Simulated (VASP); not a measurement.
Input of a VASP 6.6.1 run:

INCAR

```
ALGO     = Normal         # electronic algorithm
EDIFF    = 1E-6           # SCF threshold, eV
ENCUT    = 840            # plane-wave cutoff, eV
GGA      = PE             # functional
GGA_COMPAT= F            
ISIF     = 2              # what is computed and relaxed
ISMEAR   = 0              # smearing method
LASPH    = T              # aspherical terms in the spheres
LCHARG   = F              # write CHGCAR
LREAL    = F              # projectors in reciprocal space
LWAVE    = F              # write WAVECAR
NBANDS   = 15             # bands
NELM     = 120            # most SCF steps
PREC     = Accurate       # precision mode
SIGMA    = 0.1            # smearing width, eV
```

KPOINTS

```
k-points
0
Gamma
  16 16 12
```

Contents of POSCAR:

```
MgB2
1.0
    3.0850000000      0.0000000000      0.0000000000
   -1.5425000000      2.6716883707      0.0000000000
    0.0000000000      0.0000000000      3.5230000000
Mg B
1 2
Direct
    0.0000000000      0.0000000000      0.0000000000
    0.6666666667      0.3333333333      0.5000000000
    0.3333333333      0.6666666667      0.5000000000
```

Potentials or basis: VASP PAW PBE potentials, release 64 (Mg_sv, B).

Run with:

```sh
$ cat potpaw_PBE.64/Mg_sv/POTCAR potpaw_PBE.64/B/POTCAR > POTCAR
$ mpirun -np 1 vasp_std > vasp.out
```

Problem. Predict the band gap on the k mesh.

Solution. Zero (bands 8 and 9 overlap by 2.96 eV).

Problem. Estimate the pressure.

Solution. -1.2 GPa.

Stress tensor (GPa, compression positive):
```
-1.56  0.00  0.00
 0.00 -1.56  0.00
 0.00  0.00 -0.34
```

Run time: the PBE single point behind this (3 atoms in its input) needed 2.7 min of wall time on one MPI rank of AMD EPYC 7R13 (Zen 3). The host was shared, so the time is rough.
